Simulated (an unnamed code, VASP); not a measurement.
# Two plane-wave programs on ZrS

```xyz
2
Lattice="0.0000 2.4937 2.6250 2.6250 0.0000 2.6250 2.6250 2.4937 0.0000" Properties=species:S:1:pos:R:3 pbc="T T T"
Zr    0.0000    0.0000    0.0000
S     2.6250    2.4937    2.6250
```

Change from the starting cell: strain -0.0500 x Voigt [0, 1, 0, 0, 0, 0], atoms carried along.

Alike in both runs: task single point; functional PBEsol; k mesh 16 × 16 × 16; occupations gaussian, width 0.15 eV; no spin polarisation.

|  | VASP | unnamed code |
| --- | --- | --- |
| version | VASP 6.6.1 | unnamed code |
| potentials or method | VASP PAW PBE potentials, release 64 (Zr_sv, S) | scalar-relativistic, plane waves, PAW |
| plane-wave cutoff (eV) | 520 | 420 |
| valence electrons in the cell | 18 | 18 |

The unnamed code gave:

* gap on the k mesh at the Fermi level (eV): none
* pressure (GPa): 1.5
* traceless stress, the component that is largest in VASP (GPa): 11.94

Q: What did VASP give for the same quantities?

A: gap on the k mesh at the Fermi level (eV): none; pressure (GPa): 1.8; traceless stress, the component that is largest in VASP (GPa): 12.01.

VASP's potentials were made for PBE, not for PBEsol. A gap of «none» marks a metal or a gap that the smearing closes. The functional is the same, so the differences come from potentials, cutoffs and numerics.

Time and hardware:

|  | VASP | unnamed code |
| --- | --- | --- |
| wall time | not given | 27 s |
| run on | 1 core | 1 thread |
| processor | Intel Xeon 6975P-C (Granite Rapids) | Intel Xeon at 2.5 GHz (Skylake/Cascade Lake) |
| launch command | `mpirun -np 1 vasp_std > vasp.out` | `dft run input.yaml --threads 1 --pin off --max-ram 2560MiB --backend cpu --events-out ev --progress --plain --runs-dir out` |

Each run was timed once on a host shared with other jobs, which can slow it. A run may also have computed things that aren't shown. The unnamed code was a development build. These times show the scale of the cost.
